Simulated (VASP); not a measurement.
The system is CuO.

```xyz
6
Lattice="4.1609 0.0000 0.0000 0.0000 4.1609 0.0000 0.0000 0.0000 3.8876" Properties=species:S:1:pos:R:3 pbc="T T T"
Cu    2.0805    0.0000    1.9438
Cu    0.0000    2.0805    1.9438
Cu    0.0000    0.0000    0.0000
O     0.0000    0.0000    1.9438
O     2.0805    0.0000    0.0000
O     0.0000    2.0805    0.0000
```

* Program: VASP 6.6.1
* Task: relaxation of cell and atoms
* Functional: RPBE
* Potentials or basis: VASP PAW PBE potentials, release 64 (Cu, O)
* Cutoff: 600 eV
* k mesh: 7 × 7 × 7
* Occupations: fermi-dirac, width 0.05 eV
* Spin: no spin polarisation

At the start: pressure 7.1 GPa; volume 11.22 Å³/atom.

Task: Where does the relaxation end?

Result: Over 9 steps the energy falls by 15.3 meV/atom and the volume is 12.04 Å³/atom (+7.3 %); space group P4/mmm (No. 123, to 0.1 Å) before and after.

Step by step:
| step | energy change (eV) | largest force (eV/Å) | pressure (GPa) | volume (Å³) |
| --- | --- | --- | --- | --- |
| 1 | 0.0000 | 0.0000 | 7.14 | 67.31 |
| 2 | -0.0547 | 0.0000 | -2.69 | 72.30 |
| 3 | -0.0710 | 0.0000 | 0.15 | 70.60 |
| 4 | -0.0810 | 0.0000 | 0.14 | 71.00 |
| 5 | -0.0899 | 0.0000 | 0.25 | 71.61 |
| 6 | -0.0841 | 0.0000 | 0.88 | 72.79 |
| 7 | -0.0915 | 0.0000 | 0.42 | 71.99 |
| 8 | -0.0914 | 0.0000 | -0.50 | 72.54 |
| 9 | -0.0918 | 0.0000 | 0.01 | 72.23 |

Final structure:
```
CELL_PARAMETERS angstrom
4.31077 0.00000 0.00000
0.00000 4.31077 0.00000
0.00000 0.00000 3.88706
ATOMIC_POSITIONS crystal
Cu 0.50000 0.00000 0.50000
Cu 0.00000 0.50000 0.50000
Cu 0.00000 0.00000 0.00000
O 0.00000 0.00000 0.50000
O 0.50000 0.00000 0.00000
O 0.00000 0.50000 0.00000
```

Caveat: the PAW data sets were made with another functional, which shifts forces and pressure a little; an odd number of electrons without spin polarisation forces a metal; a magnetic or distorted state may lie lower.

Run time: the RPBE cell relaxation behind this (6 atoms in its input) needed 20 min of wall time on one MPI rank of virtual AMD Turin. Command: `mpirun -np 1 vasp_std > vasp.out`. The host was shared, so the time is rough.
